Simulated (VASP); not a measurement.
# La4Co3Si12 (a cell with a defect) in VASP: single point with r2SCAN

Aim: the single point of La4Co3Si12 (a cell with a defect) with r2SCAN.

All numbers are computed with VASP 6.6.1; they aren't measurements. Logs are shortened: lines on timing, memory, paths and dates and some standing lists are left out, and cuts for length are marked.

## Step 1: The cell of the first run

The cell holds a defect, 19 atoms: a = 5.894 Å, b = 5.894 Å, c = 9.642 Å, α = 90.00°, β = 90.00°, γ = 90.00°.

## Step 2: Single point, r2SCAN

POSCAR

```
La4Co3Si12
1.0
    4.1674988007     -4.1674988007      0.0000000000
   -4.1674988007     -4.1674988007      0.0000000000
    0.0000000000      0.0000000000     -9.6420207859
Co La Si
3 4 12
Direct
    0.5000000000      0.5000000000      0.3395194908
    0.5000000000      1.0000000000      0.8401525756
    0.0000000000      1.0000000000      0.3395194908
    0.0000000000      0.5000000000      0.4950400608
    0.5000000000      0.5000000000      0.9946233010
    0.5000000000      1.0000000000      0.4870547163
    0.0000000000      1.0000000000      0.9946233010
    0.0000000000      0.0000000000      0.5756288347
    0.5000000000      0.0000000000      0.0821331386
    0.5000000000      0.5000000000      0.5756288347
    0.0000000000      0.5000000000      0.0902381786
    0.2491245583      0.2508754417      0.2400838150
    0.7413191629      0.2413191629      0.7318957975
    0.7508754417      0.7491245583      0.2400838150
    0.2586808371      0.7586808371      0.7318957975
    0.7508754417      0.2508754417      0.2400838150
    0.2586808371      0.2413191629      0.7318957975
    0.2491245583      0.7491245583      0.2400838150
    0.7413191629      0.7586808371      0.7318957975
```

INCAR.step1

```
SYSTEM = La4Co3Si12
PREC = Accurate
ENCUT = 520
ISMEAR = 0
SIGMA = 0.05
LREAL = Auto
LASPH = .True.
NELM = 80
NBANDS = 74
GGA = PE
ALGO = Normal
EDIFF = 1E-4
LWAVE = .True.
LCHARG = .False.
```

INCAR.step2

```
SYSTEM = La4Co3Si12
PREC = Accurate
ENCUT = 520
EDIFF = 1E-6
ISMEAR = 0
SIGMA = 0.05
LREAL = Auto
LASPH = .True.
NELM = 80
ALGO = Normal
ISIF = 2
LWAVE = .False.
LCHARG = .False.
METAGGA = R2SCAN
LMIXTAU = .True.
NBANDS = 74
ISTART = 1
```

KPOINTS

```
Automatic mesh
0
Gamma
  4 4 2
  0.5 0.5 0.5
```

Potentials or basis: VASP PAW PBE potentials, release 64 (Co, La, Si).

Launch:

```sh
$ cat potpaw_PBE.64/Co/POTCAR potpaw_PBE.64/La/POTCAR potpaw_PBE.64/Si/POTCAR > POTCAR
$ cp INCAR.step1 INCAR
$ mpirun -np 1 vasp_std > vasp.out
$ cp INCAR.step2 INCAR
$ mpirun -np 1 vasp_std > vasp.out
```

OUTCAR:

```text
SYSTEM = La4Co3Si12
   PREC = Accurate
   ENCUT = 520
   EDIFF = 1E-6
   ISMEAR = 0
   LREAL = Auto
   LASPH = .True.
   NELM = 80
   ISIF = 2
   METAGGA = R2SCAN
   ISTART = 1

 ion  position               nearest neighbor table
   1  0.500  0.500  0.340-  10 2.28  12 2.29  14 2.29  16 2.29  18 2.29   6 3.27   6 3.27   4 3.31
                             4 3.31   5 3.33
   2  0.500  0.000  0.840-  13 2.27  15 2.27  17 2.27  19 2.27   9 2.33   7 3.30   5 3.30   5 3.30
                             7 3.30
   3  0.000  0.000  0.340-   8 2.28  12 2.29  14 2.29  16 2.29  18 2.29   6 3.27   6 3.27   4 3.31
                             4 3.31   7 3.33
   4  0.000  0.500  0.495-   8 3.05  10 3.05   8 3.05  10 3.05  17 3.14  19 3.14  13 3.14  15 3.14
                            18 3.22  12 3.22  16 3.22  14 3.22   3 3.31   1 3.31   1 3.31   3 3.31
   5  0.500  0.500  0.995-   9 3.07   9 3.07  11 3.09  11 3.09  16 3.15  18 3.15  12 3.15  14 3.15
                            15 3.28  19 3.28  13 3.28  17 3.28   2 3.30   2 3.30   1 3.33
   6  0.500  0.000  0.487-   8 3.07  10 3.07  10 3.07   8 3.07  17 3.10  19 3.10  13 3.10  15 3.10
                            18 3.17  12 3.17  16 3.17  14 3.17   1 3.27   1 3.27   3 3.27   3 3.27
   7  0.000  0.000  0.995-   9 3.07   9 3.07  11 3.09  11 3.09  16 3.15  18 3.15  12 3.15  14 3.15
                            15 3.28  19 3.28  13 3.28  17 3.28   2 3.30   2 3.30   3 3.33
   8  0.000  0.000  0.576-   3 2.28  13 2.57  15 2.57  17 2.57  19 2.57   4 3.05   4 3.05   6 3.07
                             6 3.07
   9  0.500  0.000  0.082-   2 2.33  12 2.59  14 2.59  16 2.59  18 2.59   5 3.07   7 3.07   5 3.07
                             7 3.07
  10  0.500  0.500  0.576-   1 2.28  13 2.57  15 2.57  17 2.57  19 2.57   4 3.05   4 3.05   6 3.07
                             6 3.07
  11  0.000  0.500  0.090-  12 2.53  14 2.53  16 2.53  18 2.53   5 3.09   7 3.09   7 3.09   5 3.09

  12  0.249  0.251  0.240-   1 2.29   3 2.29  11 2.53   9 2.59  16 2.94  18 2.94  16 2.96  18 2.96
                             7 3.15   5 3.15   6 3.17   4 3.22
  13  0.741  0.241  0.732-   2 2.27   8 2.57  10 2.57  17 2.84  19 2.84  19 3.05  17 3.05   6 3.10
                             4 3.14   5 3.28   7 3.28
  14  0.751  0.749  0.240-   1 2.29   3 2.29  11 2.53   9 2.59  16 2.94  18 2.94  16 2.96  18 2.96
                             7 3.15   5 3.15   6 3.17   4 3.22
  15  0.259  0.759  0.732-   2 2.27   8 2.57  10 2.57  17 2.84  19 2.84  17 3.05  19 3.05   6 3.10
                             4 3.14   5 3.28   7 3.28
  16  0.751  0.251  0.240-   1 2.29   3 2.29  11 2.53   9 2.59  12 2.94  14 2.94  14 2.96  12 2.96
                             5 3.15   7 3.15   6 3.17   4 3.22
  17  0.259  0.241  0.732-   2 2.27   8 2.57  10 2.57  13 2.84  15 2.84  15 3.05  13 3.05   6 3.10
                             4 3.14   7 3.28   5 3.28
  18  0.249  0.749  0.240-   1 2.29   3 2.29  11 2.53   9 2.59  12 2.94  14 2.94  14 2.96  12 2.96
                             5 3.15   7 3.15   6 3.17   4 3.22
  19  0.741  0.759  0.732-   2 2.27   8 2.57  10 2.57  13 2.84  15 2.84  15 3.05  13 3.05   6 3.10
                             4 3.14   7 3.28   5 3.28

  LATTYP: Found a simple tetragonal cell.
 ALAT       =     5.8937333251
 C/A-ratio  =     1.6359784629

  Lattice vectors:
[... 163 lines left out ...]
   IMIX   =      4    mixing-type and parameters
     AMIX     =   0.40;   BMIX     =  1.00
     AMIX_MAG =   1.60;   BMIX_MAG =  1.00
  volume/ion in A,a.u.               =      17.63       118.96
  Fermi-wavevector in a.u.,A,eV,Ry     =   1.159509  2.191154 18.292506  1.344461
  Thomas-Fermi vector in A             =   2.296101
   LORBIT       =      0    0 simple, 1 ext, 2 COOP (PROOUT), +10 PAW based schemes
   METAGGA = R2SCAN    functional components
   LHFCALC =     F    Hartree Fock is set to
   AEXX    =    0.0000 exact exchange contribution
   IVDW    =     0    specifies the selected vdW correction
   LEPSILON=     F    determine dielectric tensor
   LRPA    =     F    only Hartree local field effects (RPA)
 non-spin polarized calculation
 Gauss-broadening in eV      SIGMA  =   0.05
  energy-cutoff  :      520.00
  volume of cell :      334.93
 maximum number of plane-waves:      9036
 NGX is ok and might be reduce to    48

 number of electron     119.0000002 magnetization

 Free energy of the ion-electron system (eV)
  ---------------------------------------------------
  ext. energy  EPLUGINS =         0.00000000
  ---------------------------------------------------
  free energy    TOTEN  =      -273.84533172 eV

  energy without entropy =     -273.83982811  energy(sigma->0) =     -273.84257991

 E-fermi :   9.5153     XC(G=0): -11.6247

 val. band max:        9.4532916709   @ k =   0.1250   0.1250   0.2500
 cond. band min:       9.5668027969   @ k =   0.1250   0.1250   0.2500
 fundamental gap:      0.1135111261
 Fermi energy:         9.5153347716

 k-point     1 :       0.1250    0.1250    0.2500
  band No.  band energies     occupation
      1     -23.9727      2.00000
      2     -23.9320      2.00000
      3     -23.8465      2.00000
      4     -23.6702      2.00000
      5      -7.7300      2.00000
      6      -7.6499      2.00000
[... 211 lines left out ...]
     70      11.4443      0.00000
     71      11.5779      0.00000
 [bands above 71 left out]

------------------------ aborting loop because EDIFF is reached ----------------------------------------

  FORCE on cell =-STRESS in cart. coord.  units (eV):
  Direction    XX          YY          ZZ          XY          YZ          ZX
  --------------------------------------------------------------------------------------
  -------------------------------------------------------------------------------------
  Total        2.8914115      2.8914115     -1.4053241     -0.0000000      0.0000000      0.0000000
  in kB       13.8315692     13.8315692     -6.7226120     -0.0000000      0.0000000      0.0000000
  external PRESSURE =       6.9801755 kB  Pullay stress =       0.0000000 kB

 VOLUME and BASIS-vectors are now :
 -----------------------------------------------------------------------------
  energy-cutoff  :      520.00
  volume of cell :      334.93
      direct lattice vectors                 reciprocal lattice vectors
     4.167498801 -4.167498801  0.000000000     0.119976039 -0.119976039  0.000000000
    -4.167498801 -4.167498801  0.000000000    -0.119976039 -0.119976039  0.000000000
     0.000000000  0.000000000 -9.642020786     0.000000000  0.000000000 -0.103712699

 POSITION                                       TOTAL-FORCE (eV/Angst)
 -----------------------------------------------------------------------------------
      0.00000     -4.16750     -3.27365         0.000000      0.000000     -0.013094
      2.08375     -2.08375     -8.10077         0.000000      0.000000     -0.027264
      0.00000      0.00000     -3.27365         0.000000      0.000000     -0.013094
     -2.08375     -2.08375     -4.77319         0.000000      0.000000      0.008362
      0.00000     -4.16750     -9.59018         0.000000      0.000000      0.002767
      2.08375     -2.08375     -4.69619         0.000000      0.000000      0.010015
[... 11 lines left out ...]
     -2.08375     -4.16020     -2.31489         0.000000     -0.004726      0.006616
     -0.07235     -6.25125     -7.05695         0.005949      0.000000     -0.001092
 -----------------------------------------------------------------------------------
    total drift:                               -0.000000     -0.000000     -0.011214

  FREE ENERGIE OF THE ION-ELECTRON SYSTEM (eV)
  ---------------------------------------------------
  free  energy   TOTEN  =      -273.8453317205 eV

  energy  without entropy=     -273.8398281070  energy(sigma->0) =     -273.84257991
```

Wall time 11 min (1 thread of Intel Xeon Platinum 8488C (Sapphire Rapids), shared host); peak memory 0.47 GiB.

What came out:

```
Free energy            : -273.8453 eV
Pressure               : 0.7 GPa
Largest force          : 0.027 eV/Å
Band gap on the k mesh : zero (an odd number of electrons rules out a gap without spin polarisation)
```

Forces in eV/Å, atoms in the order of the input:
```
Co   0.000  0.000 -0.013
Co   0.000  0.000 -0.027
Co   0.000  0.000 -0.013
La   0.000  0.000  0.008
La   0.000  0.000  0.003
La   0.000  0.000  0.010
La   0.000  0.000  0.003
Si   0.000  0.000  0.004
Si   0.000  0.000  0.001
Si   0.000  0.000  0.004
Si   0.000  0.000 -0.002
Si   0.005  0.000  0.007
Si   0.000 -0.006 -0.001
Si  -0.005  0.000  0.007
Si   0.000  0.006 -0.001
Si   0.000  0.005  0.007
Si  -0.006  0.000 -0.001
Si   0.000 -0.005  0.007
Si   0.006  0.000 -0.001
```

Caveat: the PAW data sets were made with another functional, which shifts forces and pressure a little; spin-orbit coupling is left out, which moves the levels of the heavy elements; an odd number of electrons without spin polarisation forces a metal; a magnetic or distorted state may lie lower. Spin polarisation is off, so any magnetic state and its effect on volume and gap are missing.

The gap in the log of VASP goes by the Fermi energy; the results here count the filled bands.